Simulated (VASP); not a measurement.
# HfS2 in VASP: single point with PBE+D3(BJ)

Aim: the single point of HfS2 with PBE+D3(BJ).

All numbers are computed with VASP 6.6.1; they aren't measurements. Logs are shortened: lines on timing, memory, paths and dates and some standing lists are left out, and cuts for length are marked.

### 1 The cell of the first run

The cell holds a slab with vacuum, 3 atoms: a = 3.594 Å, b = 3.594 Å, c = 22.480 Å, α = 90.00°, β = 90.00°, γ = 120.00°.

### 2 Single point, PBE+D3(BJ)

The input, INCAR:

```
ALGO = Normal
DIPOL = 0.5 0.5 0.401
EDIFF = 1E-6
ENCUT = 400
GGA = PE
GGA_COMPAT = F
IDIPOL = 3
ISIF = 2
ISMEAR = 0
IVDW = 12
LASPH = T
LCHARG = T
LDIPOL = T
LELF = T
LREAL = F
LVACPOTAV = T
LVHAR = T
LWAVE = F
NBANDS = 18
NELM = 120
NELMDL = -8
PREC = Accurate
SIGMA = 0.04
```

The input, KPOINTS:

```
k-points
0
Gamma
  12 12 1
```

The input, POSCAR:

```
HfS2
1.0
    3.5943749441      0.0000000000      0.0000000000
   -1.7971874720      3.1128200123      0.0000000000
    0.0000000000      0.0000000000     22.4800000000
S Hf
2 1
Direct
    0.3333333333      0.6666666667      0.3355164092
    0.6666666667      0.3333333333      0.4659130542
    0.0000000000      0.0000000000      0.4006902401
```

Potentials or basis: VASP PAW PBE potentials, release 64 (S, Hf_pv).

On the command line:

```bash
cat potpaw_PBE.64/S/POTCAR potpaw_PBE.64/Hf_pv/POTCAR > POTCAR
mpirun -np 1 vasp_std > vasp.out
```

OUTCAR:

```text
EDIFF = 1E-6
   ENCUT = 400
   GGA = PE
   ISIF = 2
   ISMEAR = 0
   IVDW = 12
   LASPH = T
   LREAL = F
   NELM = 120
   NELMDL = -8
   PREC = Accurate
 IVDW          = 12

 ion  position               nearest neighbor table
   1  0.333  0.667  0.336-   3 2.54   3 2.54   3 2.54
   2  0.667  0.333  0.466-   3 2.54   3 2.54   3 2.54
   3  0.000  0.000  0.401-   1 2.54   1 2.54   1 2.54   2 2.54   2 2.54   2 2.54

  LATTYP: Found a hexagonal cell.
 ALAT       =     3.5943749441
 C/A-ratio  =     6.2542167552

  Lattice vectors:

 A1 = (   3.5943749441,   0.0000000000,   0.0000000000)
 A2 = (  -1.7971874720,   3.1128200123,   0.0000000000)
 A3 = (   0.0000000000,   0.0000000000,  22.4800000000)

Analysis of symmetry for initial positions (statically):
=====================================================================
 Subroutine PRICEL returns:
 Original cell was already a primitive cell.

 Routine SETGRP: Setting up the symmetry group for a
 hexagonal supercell.

 Subroutine GETGRP returns: Found  6 space group operations
 (whereof  6 operations were pure point group operations)
 out of a pool of 24 trial point group operations.

The static configuration has the point symmetry C_3v.

Analysis of symmetry for dynamics (positions and initial velocities):
=====================================================================
 Subroutine PRICEL returns:
 Original cell was already a primitive cell.

 Routine SETGRP: Setting up the symmetry group for a
 hexagonal supercell.

 Subroutine GETGRP returns: Found  6 space group operations
 (whereof  6 operations were pure point group operations)
 out of a pool of 24 trial point group operations.

The dynamic configuration has the point symmetry C_3v.

 Subroutine INISYM returns: Found  6 space group operations
 (whereof  6 operations are pure point group operations),
 and found     1 'primitive' translations

----------------------------------------------------------------------------------------

                                     Primitive cell

  volume of cell :     251.5207

  direct lattice vectors                    reciprocal lattice vectors
     3.594374944  0.000000000  0.000000000     0.278212489  0.160626055  0.000000000
    -1.797187472  3.112820012  0.000000000     0.000000000  0.321252111  0.000000000
     0.000000000  0.000000000 22.480000000     0.000000000  0.000000000  0.044483986

[... 82 lines left out ...]
   NSW    =      0    number of steps for IOM
   IBRION =     -1    ionic relax: 0-MD 1-quasi-New 2-CG
   NFREE  =      0    steps in history (QN), initial steepest desc. (CG)
   ISIF   =      2    stress and relaxation
   ISYM   =      2    0-nonsym 1-usesym 2-fastsym
   POTIM  = 0.5000    time-step for ionic-motion
   TEBEG  =    0.0;   TEEND  =   0.0 temperature during run
   PSTRESS=    0.0 pullay stress
   NELECT =      22.0000    total number of electrons
   NUPDOWN=      -1.0000    fix difference up-down
   EMIN   =  10.00;   EMAX   =-10.00  energy-range for DOS
   EFERMI =   0.00;   METHOD = LEGACY
   ISMEAR =     0;   SIGMA  =   0.04  broadening in eV -4-tet -1-fermi 0-gaus
   EFERMI_NEDOS =   21; number of points for ismear=-14 and -15
   IALGO  =     38    algorithm
   IMIX   =      4    mixing-type and parameters
     AMIX     =   0.40;   BMIX     =  1.00
     AMIX_MAG =   1.60;   BMIX_MAG =  1.00
  volume/ion in A,a.u.               =      83.84       565.78
  Fermi-wavevector in a.u.,A,eV,Ry     =   0.726704  1.373272  7.185228  0.528099
  Thomas-Fermi vector in A             =   1.817744
   LORBIT       =      0    0 simple, 1 ext, 2 COOP (PROOUT), +10 PAW based schemes
   GGA     = PE    functional components
   LHFCALC =     F    Hartree Fock is set to
   AEXX    =    0.0000 exact exchange contribution
   IVDW    =    12    specifies the selected vdW correction
   LEPSILON=     F    determine dielectric tensor
   LRPA    =     F    only Hartree local field effects (RPA)
 non-spin polarized calculation
 Gauss-broadening in eV      SIGMA  =   0.04
  energy-cutoff  :      400.00
  volume of cell :      251.52
 maximum number of plane-waves:      4600
 NGX is ok and might be reduce to    24
   NGX = 11   NGY = 11   NGZ = 73

 dipolmoment           0.000000      0.000000     -0.000000 electrons x Angstroem

 number of electron      22.0000001 magnetization

 dipolmoment           0.000000      0.000000      0.000226 electrons x Angstroem

 Free energy of the ion-electron system (eV)
  ---------------------------------------------------
  ext. energy  EPLUGINS =         0.00000000
  ---------------------------------------------------
  free energy    TOTEN  =       -22.90940336 eV

  energy without entropy =      -22.90940336  energy(sigma->0) =      -22.90940336

 E-fermi :  -3.5621     XC(G=0):  -2.9892

 val. band max:       -3.7634248749   @ k =   0.0000   0.0000   0.0000
 cond. band min:      -2.6203671521   @ k =   0.5000  -0.0000   0.0000
 fundamental gap:      1.1430577228
 Fermi energy:        -3.5621282659

 k-point     1 :       0.0000    0.0000    0.0000
  band No.  band energies     occupation
      1     -34.4117      2.00000
      2     -34.2972      2.00000
      3     -34.2972      2.00000
      4     -16.6880      2.00000
      5     -15.3006      2.00000
      6      -7.9787      2.00000
[... 376 lines left out ...]
      5     -15.1862      2.00000
      6      -7.5519      2.00000
[... 10 lines left out ...]
     17       4.1589      0.00000
     18       5.3987      0.00000

------------------------ aborting loop because EDIFF is reached ----------------------------------------

 Edisp (eV)   -0.69434

 E8    (eV) :    -0.3187

  FORCE on cell =-STRESS in cart. coord.  units (eV):
  Direction    XX          YY          ZZ          XY          YZ          ZX
  --------------------------------------------------------------------------------------
  -------------------------------------------------------------------------------------
  Total       0.20907     0.20907    -0.19944     0.00000     0.00000    -0.00000
  in kB       1.33178     1.33178    -1.27043     0.00000     0.00000    -0.00000
  external pressure =        0.46 kB  Pullay stress =        0.00 kB

 VOLUME and BASIS-vectors are now :
 -----------------------------------------------------------------------------
  energy-cutoff  :      400.00
  volume of cell :      251.52
      direct lattice vectors                 reciprocal lattice vectors
     3.594374944  0.000000000  0.000000000     0.278212489  0.160626055  0.000000000
    -1.797187472  3.112820012  0.000000000     0.000000000  0.321252111  0.000000000
     0.000000000  0.000000000 22.480000000     0.000000000  0.000000000  0.044483986

 POSITION                                       TOTAL-FORCE (eV/Angst)
 -----------------------------------------------------------------------------------
     -0.00000      2.07521      7.54241        -0.000000      0.000000      0.053221
      1.79719      1.03761     10.47373        -0.000000      0.000000     -0.063376
      0.00000      0.00000      9.00752         0.000000      0.000000      0.010155
 -----------------------------------------------------------------------------------
    total drift:                               -0.000000     -0.000000      0.000968

  FREE ENERGIE OF THE ION-ELECTRON SYSTEM (eV)
  ---------------------------------------------------
  free  energy   TOTEN  =       -23.6037412456 eV

  energy  without entropy=      -23.6037412456  energy(sigma->0) =      -23.60374125

 vacuum level on the upper side and lower side of the slab         2.530         2.527
```

OSZICAR:

```text
N       E                     dE             d eps       ncg     rms          rms(c)
DAV:   1     0.100278027329E+03    0.10028E+03   -0.86496E+03   836   0.738E+02
DAV:   2    -0.130434566785E+02   -0.11332E+03   -0.11153E+03   906   0.168E+02
DAV:   3    -0.245131934980E+02   -0.11470E+02   -0.11420E+02   922   0.513E+01
[... 17 lines left out ...]
DAV:  21    -0.229093901539E+02   -0.17603E-04   -0.48675E-07   818   0.249E-03    0.639E-03
DAV:  22    -0.229094005518E+02   -0.10398E-04   -0.29662E-07   734   0.182E-03    0.734E-04
DAV:  23    -0.229094017415E+02   -0.11897E-05   -0.23481E-08   774   0.566E-04    0.398E-04
DAV:  24    -0.229094030494E+02   -0.13079E-05   -0.39110E-08   658   0.516E-04    0.946E-05
DAV:  25    -0.229094033604E+02   -0.31105E-06   -0.84695E-09   726   0.261E-04
   1 F= -.23603741E+02 E0= -.23603741E+02  d E =-.314444E-14
```

Run time: 75 s. Hardware: 1 thread of Intel Xeon (Emerald Rapids), shared host; peak memory 0.28 GiB.

Results:

- Free energy: -23.6037 eV
- Largest force: 0.063 eV/Å
- Band gap on the k mesh: 1.14 eV (least direct gap 2.07 eV)
- Dispersion energy per atom: -0.231 eV

Forces in eV/Å, atoms in the order of the input:
```
S    0.000  0.000  0.053
S    0.000  0.000 -0.063
Hf   0.000  0.000  0.010
```

Levels at points of the mesh, in eV from the valence-band top:
```tsv
k point	band 7	band 8	band 9	band 10	band 11	band 12	band 13	band 14	band 15	band 16
(0.00, 0.00, 0.00)	-2.59	-2.59	-1.01	0.00	0.00	2.07	2.07	2.71	5.32	5.68
(0.50, 0.00, 0.00)	-3.10	-2.43	-2.42	-1.38	-1.04	1.14	4.23	4.36	6.23	6.26
```

Caveat: spin-orbit coupling is left out, which moves the levels of the heavy elements.
